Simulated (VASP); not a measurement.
# H14SO6 in VASP: a series of runs, part 2 of 2

VASP 6.6.1.

## Step 3: Single point, PBEsol

File INCAR:

```
SYSTEM = H14SO6
ALGO = Normal ; EDIFF = 1E-7
ENCUT = 520 ; GGA = PS
ISIF = 2 ; ISMEAR = -1
LASPH = .TRUE. ; LCHARG = .FALSE.
LREAL = Auto ; LWAVE = .FALSE.
NBANDS = 44 ; NELM = 100
PREC = Accurate ; SIGMA = 0.02
```

File KPOINTS:

```
k-points
0
G
  1 1 1
  0 0 0
```

File POSCAR:

```
H14SO6
1.0
    5.7689980000      0.0000000000      0.0000000000
    0.0000000000      5.7689980000      0.0000000000
    0.0000000000      0.0000000000      5.7689980000
O H S
6 14 1
Direct
    0.8392445274      0.9436994085      0.6933093061
    0.4729417483      0.5912291875      0.4440632498
    0.0124978376      0.4904664554      0.5991508404
    0.4975734088      0.1877622422      0.8251866269
    0.8153755644      0.8631308245      0.2404230336
    0.2645520071      0.1464205742      0.4383256850
    0.9093953577      0.9644135775      0.5315307788
    0.7442886962      0.8054084955      0.6963600958
    0.6096552642      0.6816088340      0.3843301731
    0.4702376392      0.4719017063      0.3365749130
    0.1504247358      0.5853876184      0.5530076453
    0.0409949873      0.3623679537      0.4963946945
    0.6571678479      0.1173167333      0.7643095040
    0.5146820990      0.3622292814      0.8211304632
    0.7602706744      0.9889412338      0.1371642008
    0.9502690069      0.8141448480      0.1544982335
    0.2977640138     -0.0159299761      0.4103658902
    0.3165194372      0.1547062419      0.6069338211
    0.3737910812      0.9616401323      0.9761660517
    0.1194141513      0.7931013323      0.8212691355
    0.2755417839      0.7439073475      0.9918360173
```

Potentials or basis: VASP PAW PBE potentials, release 64 (O, H, S).

Launch:

```
$ cat potpaw_PBE.64/O/POTCAR potpaw_PBE.64/H/POTCAR potpaw_PBE.64/S/POTCAR > POTCAR
$ mpirun -np 1 vasp_gam > vasp.out
```

OUTCAR:

```text
SYSTEM = H14SO6
   EDIFF = 1E-7
   ENCUT = 520
   GGA = PS
   ISIF = 2
   ISMEAR = -1
   LASPH = .TRUE.
   LREAL = Auto
   NELM = 100
   PREC = Accurate

 ion  position               nearest neighbor table
   1  0.839  0.944  0.693-   8 0.97   7 1.02
   2  0.473  0.591  0.444-  10 0.93   9 1.01
   3  0.012  0.490  0.599-  12 0.96  11 1.00
   4  0.498  0.188  0.825-  14 1.01  13 1.07
   5  0.815  0.863  0.240-  16 0.96  15 0.99
   6  0.265  0.146  0.438-  17 0.97  18 1.02
   7  0.909  0.964  0.532-   1 1.02
   8  0.744  0.805  0.696-   1 0.97
   9  0.610  0.682  0.384-   2 1.01
  10  0.470  0.472  0.337-   2 0.93
  11  0.150  0.585  0.553-   3 1.00
  12  0.041  0.362  0.496-   3 0.96
  13  0.657  0.117  0.764-   4 1.07
  14  0.515  0.362  0.821-   4 1.01
  15  0.760  0.989  0.137-   5 0.99
  16  0.950  0.814  0.154-   5 0.96
  17  0.298  0.984  0.410-   6 0.97
  18  0.317  0.155  0.607-   6 1.02
  19  0.374  0.962  0.976-  21 1.38
  20  0.119  0.793  0.821-  21 1.36
  21  0.276  0.744  0.992-  20 1.36  19 1.38

  LATTYP: Found a simple cubic cell.
 ALAT       =     5.7689980000

  Lattice vectors:

 A1 = (   5.7689980000,   0.0000000000,   0.0000000000)
 A2 = (   0.0000000000,   5.7689980000,   0.0000000000)
 A3 = (   0.0000000000,   0.0000000000,   5.7689980000)

Analysis of symmetry for initial positions (statically):
=====================================================================
 Subroutine PRICEL returns:
 Original cell was already a primitive cell.

 Routine SETGRP: Setting up the symmetry group for a
 simple cubic supercell.

 Subroutine GETGRP returns: Found  1 space group operations
 (whereof  1 operations were pure point group operations)
 out of a pool of 48 trial point group operations.

The static configuration has the point symmetry C_1 .

Analysis of symmetry for dynamics (positions and initial velocities):
[... 148 lines left out ...]
  Thomas-Fermi vector in A             =   2.221804
   LORBIT       =      0    0 simple, 1 ext, 2 COOP (PROOUT), +10 PAW based schemes
   GGA     = PS    functional components
   LHFCALC =     F    Hartree Fock is set to
   AEXX    =    0.0000 exact exchange contribution
   IVDW    =     0    specifies the selected vdW correction
   LEPSILON=     F    determine dielectric tensor
   LRPA    =     F    only Hartree local field effects (RPA)
 non-spin polarized calculation
  energy-cutoff  :      520.00
  volume of cell :      192.00
 maximum number of plane-waves:      2593
 NGX is ok and might be reduce to    42
   NGX = 21   NGY = 21   NGZ = 21

 number of electron      56.0000001 magnetization

 Free energy of the ion-electron system (eV)
  ---------------------------------------------------
  ext. energy  EPLUGINS =         0.00000000
  ---------------------------------------------------
  free energy    TOTEN  =       -98.83355613 eV

  energy without entropy =      -98.83355613  energy(sigma->0) =      -98.83355613

 E-fermi :  -1.4637     XC(G=0):  -7.6580

 val. band max:       -1.9610104440   @ k =   0.0000   0.0000   0.0000
 cond. band min:       2.0709447084   @ k =   0.0000   0.0000   0.0000
 fundamental gap:      4.0319551524
 Fermi energy:        -1.4637441724

 k-point     1 :       0.0000    0.0000    0.0000
  band No.  band energies     occupation
      1     -21.9545      2.00000
      2     -21.4614      2.00000
      3     -21.1982      2.00000
      4     -20.8722      2.00000
      5     -20.4637      2.00000
      6     -20.2017      2.00000
[... 32 lines left out ...]
     39       7.8250      0.00000
     40       7.9513      0.00000
 [bands above 40 left out]

------------------------ aborting loop because EDIFF is reached ----------------------------------------

  FORCE on cell =-STRESS in cart. coord.  units (eV):
  Direction    XX          YY          ZZ          XY          YZ          ZX
  --------------------------------------------------------------------------------------
  -------------------------------------------------------------------------------------
  Total       -0.1811366      2.9958778      3.4439399     -0.6158945      4.3228188      1.4782305
  in kB       -1.5115264     24.9996257     28.7385582     -5.1394393     36.0725175     12.3353529
  external PRESSURE =      17.4088858 kB  Pullay stress =       0.0000000 kB

 VOLUME and BASIS-vectors are now :
 -----------------------------------------------------------------------------
  energy-cutoff  :      520.00
  volume of cell :      192.00
      direct lattice vectors                 reciprocal lattice vectors
     5.768998000  0.000000000  0.000000000     0.173340327  0.000000000  0.000000000
     0.000000000  5.768998000  0.000000000     0.000000000  0.173340327  0.000000000
     0.000000000  0.000000000  5.768998000     0.000000000  0.000000000  0.173340327

 POSITION                                       TOTAL-FORCE (eV/Angst)
 -----------------------------------------------------------------------------------
      4.84160      5.44420      3.99970         0.822722      1.267165     -0.573870
      2.72840      3.41080      2.56180         1.124983      2.709294      1.444736
      0.07210      2.82950      3.45650         0.389151      1.333798      0.072647
      2.87050      1.08320      4.76050         1.342170      1.250602     -0.127453
      4.70390      4.97940      1.38700        -1.422574      1.091277     -0.111277
      1.52620      0.84470      2.52870        -0.174660     -0.330883      0.717851
[... 13 lines left out ...]
      0.68890      4.57540      4.73790         0.139311      0.146681      0.089745
      1.58960      4.29160      5.72190         0.011436     -0.298126     -0.018884
 -----------------------------------------------------------------------------------
    total drift:                               -0.006463      0.003469     -0.002649

  FREE ENERGIE OF THE ION-ELECTRON SYSTEM (eV)
  ---------------------------------------------------
  free  energy   TOTEN  =       -98.8335561307 eV

  energy  without entropy=      -98.8335561307  energy(sigma->0) =      -98.83355613
```

OSZICAR:

```text
N       E                     dE             d eps       ncg     rms          rms(c)
DAV:   1     0.424135480154E+03    0.42414E+03   -0.31422E+04    88   0.120E+03
DAV:   2    -0.663702453166E+02   -0.49051E+03   -0.47341E+03   108   0.282E+02
DAV:   3    -0.106760080883E+03   -0.40390E+02   -0.40187E+02   104   0.877E+01
DAV:   4    -0.107325067432E+03   -0.56499E+00   -0.56342E+00   120   0.114E+01
DAV:   5    -0.107331578271E+03   -0.65108E-02   -0.65048E-02   112   0.120E+00    0.200E+01
DAV:   6    -0.991217629610E+02    0.82098E+01   -0.24240E+01   104   0.241E+01    0.832E+00
DAV:   7    -0.989270038774E+02    0.19476E+00   -0.12071E+00   104   0.506E+00    0.564E+00
DAV:   8    -0.988270817929E+02    0.99922E-01   -0.29124E-01   112   0.314E+00    0.886E-01
DAV:   9    -0.988258297959E+02    0.12520E-02   -0.40788E-02   112   0.111E+00    0.347E-01
DAV:  10    -0.988312634551E+02   -0.54337E-02   -0.83373E-03    96   0.405E-01    0.147E-01
DAV:  11    -0.988329129403E+02   -0.16495E-02   -0.72069E-04   104   0.165E-01    0.773E-02
DAV:  12    -0.988334176187E+02   -0.50468E-03   -0.23674E-04    96   0.842E-02    0.343E-02
DAV:  13    -0.988335541270E+02   -0.13651E-03   -0.11960E-04    96   0.564E-02    0.113E-02
DAV:  14    -0.988335556997E+02   -0.15727E-05   -0.83877E-06   120   0.195E-02    0.503E-03
DAV:  15    -0.988335558298E+02   -0.13018E-06   -0.24646E-06    96   0.836E-03    0.273E-03
DAV:  16    -0.988335560192E+02   -0.18935E-06   -0.47654E-07   104   0.480E-03    0.112E-03
DAV:  17    -0.988335561223E+02   -0.10308E-06   -0.16818E-07    72   0.222E-03    0.544E-04
DAV:  18    -0.988335561307E+02   -0.84087E-08   -0.33288E-08    88   0.121E-03
   1 F= -.98833556E+02 E0= -.98833556E+02  d E =-.164720E-10
```

stdout:

```text
POSCAR found type information on POSCAR O H S
 POSCAR found :  3 types and      21 ions
 scaLAPACK will be used
 -----------------------------------------------------------------------------
|                                                                             |
|                                                                             |
|     You enforced a specific xc type in the INCAR file but a different       |
|     I HOPE YOU KNOW WHAT YOU ARE DOING!                                     |
|                                                                             |
 -----------------------------------------------------------------------------

 LDA part: xc-table for (Slater+PW92), standard interpolation
 POSCAR, INCAR and KPOINTS ok, starting setup
 FFT: planning ... GRIDC
 FFT: planning ... GRID_SOFT
 FFT: planning ... GRID
 WAVECAR not read
 entering main loop
```

It took 20 s on 1 thread of Intel Xeon Platinum 8488C (Sapphire Rapids), shared host; peak memory 0.3 GiB.

Results:

| Quantity | Value |
| --- | --- |
| Free energy | -98.8336 eV |
| Pressure | 1.7 GPa |
| Largest force | 3.270 eV/Å |
| Band gap on the k mesh | 4.03 eV |

Forces on the atoms (eV/Å):
```
O    0.823  1.267 -0.574
O    1.125  2.709  1.445
O    0.389  1.334  0.073
O    1.342  1.251 -0.127
O   -1.423  1.091 -0.111
O   -0.175 -0.331  0.718
H   -0.912 -0.443  1.111
H   -0.032 -0.723 -0.437
H   -0.439  0.013  0.179
H   -0.506 -2.504 -1.681
H   -0.455 -0.327  0.424
H    0.002 -1.157 -0.460
H   -0.961  0.349  0.188
H   -0.216 -1.171  0.015
H   -0.190 -0.294  0.631
H    1.526 -0.807 -0.378
H   -0.033 -0.557 -0.691
H    0.199  0.489 -0.459
H   -0.215 -0.038  0.065
H    0.139  0.147  0.090
S    0.011 -0.298 -0.019
```

Levels at points of the mesh, in eV from the valence-band top:
| k point | band 25 | band 26 | band 27 | band 28 | band 29 | band 30 | band 31 | band 32 |
| --- | --- | --- | --- | --- | --- | --- | --- | --- |
| (0.00, 0.00, 0.00) | -1.00 | -0.94 | -0.47 | 0.00 | 4.03 | 6.22 | 7.26 | 7.67 |

Caveat: the k points lie up to 1.09 Å⁻¹ apart; the PAW data sets were made with another functional, which shifts forces and pressure a little.
